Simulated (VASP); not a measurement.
Set up this calculation in VASP 6.6.1, as the native input.

- Task: single point
- Functional: HSE06
- Potentials or basis: VASP PAW PBE potentials, release 64 (W_sv, Se)
- Cutoff: 450 eV
- k mesh: 4 × 4 × 4
- Occupations: gaussian, width 0.01 eV
- Spin: no spin polarisation
- Dipole correction: no
- Grid for exact exchange (PRECFOCK): Normal
- Second try: timeout
- Further INCAR settings: ALGO = Normal; EDIFF = 1e-06; NBANDS = 20
- Share of exact exchange: 0.25
- Screening parameter: 0.2079 1/Å

WSe2:

```
W Se
1.0
     1.65107    0.95325    6.57965
    -1.65107    0.95325    6.57965
     0.00000   -1.90650    6.57965
W Se
1 2
Direct
  0.99998 0.99998 0.99998
  0.41765 0.41765 0.41765
  0.24903 0.24903 0.24903
```

These files were run (other wordings do the same):

POSCAR

```
WSe2
1.0
    1.6510739566      0.9532479933      6.5796479446
   -1.6510739566      0.9532479933      6.5796479446
    0.0000000000     -1.9064959866      6.5796479446
W Se
1 2
Direct
   -0.0000183143     -0.0000183143     -0.0000183143
    0.4176504316      0.4176504316      0.4176504316
    0.2490345494      0.2490345494      0.2490345494
```

INCAR.step1

```
PREC = Accurate
ENCUT = 450
EDIFF = 1E-5
ISMEAR = 0
SIGMA = 0.01
LREAL = False
LASPH = True
NELM = 120
ALGO = Normal
ISIF = 2
LWAVE = True
LCHARG = False
GGA = PE
NBANDS = 20
GGA_COMPAT = False
KPAR = 8
```

INCAR.step2

```
PREC = Accurate
ENCUT = 450
EDIFF = 1E-6
ISMEAR = 0
SIGMA = 0.01
LREAL = False
LASPH = True
NELM = 120
ALGO = Normal
ISIF = 2
LWAVE = False
LCHARG = False
GGA = PE
LHFCALC = True
HFSCREEN = 0.2079
PRECFOCK = Normal
ISTART = 1
NBANDS = 20
GGA_COMPAT = False
KPAR = 8
```

KPOINTS

```
regular mesh
0
Gamma
  4 4 4
```

Potentials or basis: VASP PAW PBE potentials, release 64 (W_sv, Se).

The run is started by

```console
$ cat potpaw_PBE.64/W_sv/POTCAR potpaw_PBE.64/Se/POTCAR > POTCAR
$ cp INCAR.step1 INCAR
$ mpirun -np 8 vasp_std > vasp.out
$ cp INCAR.step2 INCAR
$ mpirun -np 8 vasp_std > vasp.out
```

It gave:

* Pressure: -1.5 GPa
* Largest force: 0.342 eV/Å
* Band gap on the k mesh: 1.90 eV (least direct gap 2.80 eV)

Caveat: the k points lie up to 0.56 Å⁻¹ apart; the PAW data sets were made with another functional, which shifts forces and pressure a little; spin-orbit coupling is left out, which moves the levels of the heavy elements.

It took 23 min on 8 MPI ranks on Intel(R) Xeon(R) Platinum 8375C CPU @ 2.90GHz (Ice Lake) (shared host), peak memory 0.43 GiB a rank.
